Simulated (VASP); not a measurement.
# Zn27Se26 (a cell with a defect) in VASP: single point with PBE

Aim: the single point of Zn27Se26 (a cell with a defect) with PBE.

Everything below comes from runs of VASP 6.6.1. Logs are shortened: lines on timing, memory, paths and dates and some standing lists are left out, and cuts for length are marked.

## Step 1: The cell of the first run

The cell holds a defect, 53 atoms: a = 12.023 Å, b = 12.023 Å, c = 12.023 Å, α = 60.00°, β = 60.00°, γ = 60.00°.

## Step 2: Single point, PBE, collinear spin

File INCAR:

```
SYSTEM = Zn27Se26
PREC = Accurate ; ENCUT = 520
EDIFF = 1E-6 ; ISMEAR = 0
SIGMA = 0.05 ; LREAL = Auto
LASPH = .TRUE. ; NELM = 150
ALGO = Normal ; ISIF = 2
LWAVE = .FALSE. ; LCHARG = .TRUE.
ISPIN = 2 ; MAGMOM = 0.2 0.2 0 0.2 0 0 0 0 0 0.2 0 0 0 0 0 0 0 0 0 0 0 0 0 0 0 0 0 0 0 0 0 0 0 0 0 0 0 0 0 0 0 0 0 0 0 0 0 0 0 0 0 0 0
LORBIT = 11 ; GGA = PE
LELF = .TRUE. ; LVHAR = .TRUE.
NBANDS = 276 ; NCORE = 4
```

File KPOINTS:

```
Automatic mesh
0
G
  1 1 1
  0 0 0
```

File POSCAR:

```
Zn27Se26
1.0
    0.0000000000      8.5014000000      8.5014000000
    8.5014000000      0.0000000000      8.5014000000
    8.5014000000      8.5014000000      0.0000000000
Zn Se
27 26
Direct
    0.0093996097      0.0102107719      0.0101032732
    0.0080762994      0.0085906633      0.3077865068
    0.0011198279      0.0009389646      0.6659827279
    0.0099466060      0.3036535956      0.0096074029
    0.0003845064      0.3329234241      0.3327345026
    0.0005358151      0.3325422595      0.6671112215
    0.0011506663      0.6655222559      0.0011862921
    0.0004446992      0.6670139042      0.3326993341
    0.0010263079      0.6652345510      0.6660215167
    0.3079109241      0.0088413525      0.0081735107
    0.3328601160      0.0002929072      0.3329835673
    0.3324885806      0.0004511846      0.6671622935
    0.3326653177      0.3332462447      0.0004135314
    0.3331872775      0.3334664653      0.3332232527
    0.3327760144      0.3331980406      0.6669381752
    0.3326254721      0.6673787150      0.0003893649
    0.3328617234      0.6672375330      0.3329266286
    0.3329565021      0.6667670637      0.6668674268
    0.6660472987      0.0010112506      0.0010023971
    0.6668390158      0.0003895438      0.3329086915
    0.6657383063      0.0008992159      0.6658216593
    0.6670239022      0.3332426221      0.0005026349
    0.6670191980      0.3333154070      0.3325698337
    0.6667324247      0.3330316002      0.6668516858
    0.6659146009      0.6653923231      0.0011157796
    0.6668179310      0.6667552343      0.3330270627
    0.6668111806      0.6667433810      0.6667822663
    0.0824518075      0.0824507776      0.4122318409
    0.0823469085      0.0823681752      0.7567696542
    0.0823783006      0.4117001903      0.0823773996
    0.0830877795      0.4166601815      0.4166593870
    0.0824737599      0.4115965951      0.7565959168
    0.0823029414      0.7569056739      0.0824337057
    0.0824403197      0.7559000683      0.4123181461
    0.0834254178      0.7498123068      0.7500808924
    0.4123155668      0.0827098082      0.0825188603
    0.4164933170      0.0832645777      0.4167127584
    0.4122282794      0.0827290145      0.7556795025
    0.4165910143      0.4169777653      0.0831033510
    0.4166143931      0.4168946665      0.4165639099
    0.4164494605      0.4165143933      0.7501695942
    0.4121756080      0.7561980066      0.0825082123
    0.4165159109      0.7501354414      0.4165535286
    0.4165370247      0.7501913629      0.7501347712
    0.7564839245      0.0827156559      0.0825525743
    0.7556235233      0.0827480573      0.4122617546
    0.7500121998      0.0834482193      0.7499865117
    0.7566441207      0.4119247236      0.0824023281
    0.7501118787      0.4164762536      0.4165648759
    0.7501701492      0.4164961804      0.7501904419
    0.7500352806      0.7500117246      0.0834889602
    0.7501516884      0.7502057262      0.4164909548
    0.7499690360      0.7499176751      0.7500307948
```

Potentials or basis: VASP PAW PBE potentials, release 64 (Zn, Se).

Started as:

```console
$ cat potpaw_PBE.64/Zn/POTCAR potpaw_PBE.64/Se/POTCAR > POTCAR
$ mpirun -np 4 vasp_gam > vasp.out
```

OUTCAR:

```text
SYSTEM = Zn27Se26
   PREC = Accurate
   ENCUT = 520
   EDIFF = 1E-6
   ISMEAR = 0
   LREAL = Auto
   LASPH = .TRUE.
   NELM = 150
   ISIF = 2
   ISPIN = 2
   LORBIT = 11
   GGA = PE

 ion  position               nearest neighbor table
   1  0.009  0.010  0.010-  45 2.49  33 2.50  29 2.50
   2  0.008  0.009  0.308-  46 2.49  28 2.49  34 2.49
   3  0.001  0.001  0.666-  47 2.47  35 2.47  29 2.49  28 2.49
   4  0.010  0.304  0.010-  32 2.50  30 2.50  48 2.50
   5  0.000  0.333  0.333-  49 2.46  31 2.46  30 2.46  28 2.46
   6  0.001  0.333  0.667-  29 2.46  50 2.46  31 2.46  32 2.46
   7  0.001  0.666  0.001-  35 2.47  51 2.47  33 2.49  30 2.49
   8  0.000  0.667  0.333-  52 2.46  31 2.46  33 2.46  34 2.46
   9  0.001  0.665  0.666-  35 2.46  53 2.46  32 2.49  34 2.49
  10  0.308  0.009  0.008-  38 2.49  36 2.49  42 2.49
  11  0.333  0.000  0.333-  43 2.46  37 2.46  28 2.46  36 2.46
  12  0.332  0.000  0.667-  29 2.46  44 2.46  37 2.46  38 2.46
  13  0.333  0.333  0.000-  41 2.46  39 2.46  30 2.46  36 2.46
  14  0.333  0.333  0.333-  31 2.46  39 2.46  40 2.46  37 2.46
  15  0.333  0.333  0.667-  41 2.46  40 2.46  32 2.46  38 2.46
  16  0.333  0.667  0.000-  44 2.46  39 2.46  33 2.46  42 2.46
[... 35 lines left out ...]
  52  0.750  0.750  0.416-  20 2.46  26 2.46  27 2.46   8 2.46
  53  0.750  0.750  0.750-  27 2.45  21 2.46   9 2.46  25 2.46

  LATTYP: Found a face centered cubic cell.
 ALAT       =    17.0028000000

  Lattice vectors:

 A1 = (   0.0000000000,   8.5014000000,   8.5014000000)
 A2 = (   8.5014000000,   0.0000000000,   8.5014000000)
 A3 = (   8.5014000000,   8.5014000000,   0.0000000000)

Analysis of symmetry for initial positions (statically):
=====================================================================
 Subroutine PRICEL returns:
 Original cell was already a primitive cell.

 Routine SETGRP: Setting up the symmetry group for a
 face centered cubic supercell.

 Subroutine GETGRP returns: Found  1 space group operations
 (whereof  1 operations were pure point group operations)
 out of a pool of 48 trial point group operations.

The static configuration has the point symmetry C_1 .

Analysis of symmetry for dynamics (positions and initial velocities):
=====================================================================
 Subroutine PRICEL returns:
 Original cell was already a primitive cell.

 Routine SETGRP: Setting up the symmetry group for a
 face centered cubic supercell.

 Subroutine GETGRP returns: Found  1 space group operations
 (whereof  1 operations were pure point group operations)
 out of a pool of 48 trial point group operations.
[... 238 lines left out ...]
  ext. energy  EPLUGINS =         0.00000000
  ---------------------------------------------------
  free energy    TOTEN  =      -149.79733964 eV

  energy without entropy =     -149.79733964  energy(sigma->0) =     -149.79733964

 E-fermi :   1.7474     XC(G=0):  -9.2110

 val. band max:        1.4819418376   @ k =   0.0000   0.0000   0.0000
 cond. band min:       3.1251667717   @ k =   0.0000   0.0000   0.0000
 fundamental gap:      1.6432249341
 Fermi energy:         1.7473627814

 spin component 1

 k-point     1 :       0.0000    0.0000    0.0000
  band No.  band energies     occupation
      1     -11.6256      1.00000
      2     -11.0980      1.00000
      3     -11.0960      1.00000
      4     -11.0941      1.00000
      5     -11.0768      1.00000
      6     -11.0753      1.00000
[... 244 lines left out ...]
    251       4.5013      0.00000
    252       4.8320      0.00000
 Fermi energy:         1.7473627814

 spin component 2

 k-point     1 :       0.0000    0.0000    0.0000
  band No.  band energies     occupation
      1     -11.6256      1.00000
      2     -11.0980      1.00000
      3     -11.0960      1.00000
      4     -11.0941      1.00000
      5     -11.0768      1.00000
      6     -11.0753      1.00000
[... 244 lines left out ...]
    251       4.5013      0.00000
    252       4.8320      0.00000
 [bands above 252 left out]

------------------------ aborting loop because EDIFF is reached ----------------------------------------

  FORCE on cell =-STRESS in cart. coord.  units (eV):
  Direction    XX          YY          ZZ          XY          YZ          ZX
  --------------------------------------------------------------------------------------
  -------------------------------------------------------------------------------------
  Total       19.0222202     19.0243249     19.0091937     -0.0003029      0.0162718     -0.1516062
  in kB       24.8010712     24.8038154     24.7840873     -0.0003949      0.0212152     -0.1976634
  external PRESSURE =      24.7963246 kB  Pullay stress =       0.0000000 kB

 VOLUME and BASIS-vectors are now :
 -----------------------------------------------------------------------------
  energy-cutoff  :      520.00
  volume of cell :     1228.86
      direct lattice vectors                 reciprocal lattice vectors
     0.000000000  8.501400000  8.501400000    -0.058813842  0.058813842  0.058813842
     8.501400000  0.000000000  8.501400000     0.058813842 -0.058813842  0.058813842
     8.501400000  8.501400000  0.000000000     0.058813842  0.058813842 -0.058813842

 POSITION                                       TOTAL-FORCE (eV/Angst)
 -----------------------------------------------------------------------------------
      0.17270      0.16580      0.16672         0.026147      0.031036      0.036338
      2.68965      2.68528      0.14169        -0.032254     -0.031100      0.030887
      5.66977      5.67131      0.01750        -0.003987     -0.004024     -0.036531
      2.66316      0.16624      2.66604        -0.028610      0.029007     -0.035899
      5.65902      2.83198      2.83358        -0.012574      0.011670      0.016008
      8.49845      5.67593      2.83163        -0.006651      0.006320      0.022203
[... 45 lines left out ...]
      9.91856      9.91810     12.75514        -0.000674      0.002029     -0.010989
     12.75166     12.75210     12.75114         0.019385      0.024962      0.011239
 -----------------------------------------------------------------------------------
    total drift:                                0.015761      0.011996     -0.008205

  FREE ENERGIE OF THE ION-ELECTRON SYSTEM (eV)
  ---------------------------------------------------
  free  energy   TOTEN  =      -149.7973396406 eV

  energy  without entropy=     -149.7973396406  energy(sigma->0) =     -149.79733964

 total charge

# of ion       s       p       d       tot
------------------------------------------
    1        0.535   0.338   9.772  10.645
    2        0.535   0.344   9.773  10.652
    3        0.520   0.426   9.786  10.731
    4        0.535   0.338   9.772  10.645
    5        0.512   0.451   9.790  10.753
    6        0.512   0.451   9.790  10.753
[... 45 lines left out ...]
   52        1.420   2.476   0.027   3.923
   53        1.422   2.470   0.027   3.919
--------------------------------------------------
tot         51.008  75.537 264.944 391.490

 magnetization (x)

# of ion       s       p       d       tot
------------------------------------------
    1       -0.000  -0.000  -0.000  -0.000
    2        0.000   0.000  -0.000  -0.000
    3        0.000   0.000   0.000   0.000
    4        0.000   0.000  -0.000  -0.000
    5        0.000   0.000   0.000   0.000
    6        0.000   0.000  -0.000   0.000
[... 45 lines left out ...]
   52        0.000   0.000   0.000   0.000
   53        0.000  -0.000   0.000  -0.000
--------------------------------------------------
tot          0.000   0.000  -0.000   0.000
```

Run time: 5.9 min. Hardware: 4 MPI ranks of AMD EPYC 7R13 (Zen 3), shared host; peak memory 0.59 GiB.

What came out:

```yaml
Free_energy: -149.7973 eV
Pressure: 2.5 GPa
Largest_force: 0.054 eV/Å
Band_gap_on_the_k_mesh: 1.64 eV
Net_moment: 0.00 μB per cell
Valence_electrons_inside_the_program's_atomic_spheres: Zn 10.64, 10.65, 10.73, 10.75, 10.76 (each value once); Se 3.90, 3.92 (each value once)
```

Forces in eV/Å, atoms in the order of the input:
```
Zn   0.026  0.031  0.036
Zn  -0.032 -0.031  0.031
Zn  -0.004 -0.004 -0.037
Zn  -0.029  0.029 -0.036
Zn  -0.013  0.012  0.016
Zn  -0.007  0.006  0.022
Zn  -0.001 -0.031 -0.001
Zn  -0.012  0.014  0.011
Zn   0.029  0.000 -0.002
Zn   0.030 -0.032 -0.030
Zn   0.013 -0.012  0.016
Zn   0.004 -0.010  0.020
Zn   0.012  0.015 -0.013
Zn  -0.001  0.001  0.000
Zn  -0.014 -0.015 -0.011
Zn   0.011  0.014 -0.016
Zn  -0.014 -0.011 -0.014
Zn  -0.020  0.018  0.019
Zn  -0.026  0.001  0.004
Zn   0.013 -0.016  0.016
Zn  -0.002  0.029  0.002
Zn   0.006  0.010 -0.023
Zn  -0.009 -0.009 -0.020
Zn   0.018 -0.019  0.018
Zn   0.002 -0.002  0.035
Zn   0.018  0.019 -0.019
Zn  -0.020 -0.019 -0.017
Se   0.031  0.031  0.022
Se  -0.021 -0.020  0.015
Se   0.027  0.023  0.024
Se   0.007 -0.014 -0.015
Se  -0.022 -0.031  0.028
Se  -0.026  0.020 -0.020
Se  -0.018  0.029 -0.027
Se   0.020 -0.011 -0.025
Se   0.018  0.029  0.029
Se  -0.003 -0.002 -0.018
Se  -0.031 -0.017  0.029
Se  -0.003 -0.015  0.012
Se   0.010 -0.003  0.014
Se  -0.001 -0.002  0.011
Se  -0.031  0.030 -0.021
Se   0.000  0.007 -0.001
Se  -0.006 -0.003  0.001
Se   0.022 -0.034 -0.031
Se   0.033 -0.018 -0.032
Se  -0.015  0.025 -0.011
Se   0.023 -0.020 -0.016
Se   0.007 -0.002 -0.002
Se  -0.001 -0.007  0.001
Se  -0.019 -0.011  0.022
Se  -0.001  0.002 -0.011
Se   0.019  0.025  0.011
```

Levels at points of the mesh, in eV from the valence-band top:
Spin up:
| k point | band 236 | band 237 | band 238 | band 239 | band 240 | band 241 | band 242 | band 243 | band 244 | band 245 |
| --- | --- | --- | --- | --- | --- | --- | --- | --- | --- | --- |
| (0.00, 0.00, 0.00) | -0.55 | -0.55 | 0.00 | 0.00 | 0.00 | 1.64 | 2.48 | 2.48 | 2.48 | 2.71 |
Spin down:
```
           k point  band 238  band 239  band 240  band 241  band 242  band 243
(0.00, 0.00, 0.00)      0.00      0.00      0.00      1.64      2.48      2.48
```

Caveat: the k points lie up to 0.64 Å⁻¹ apart.
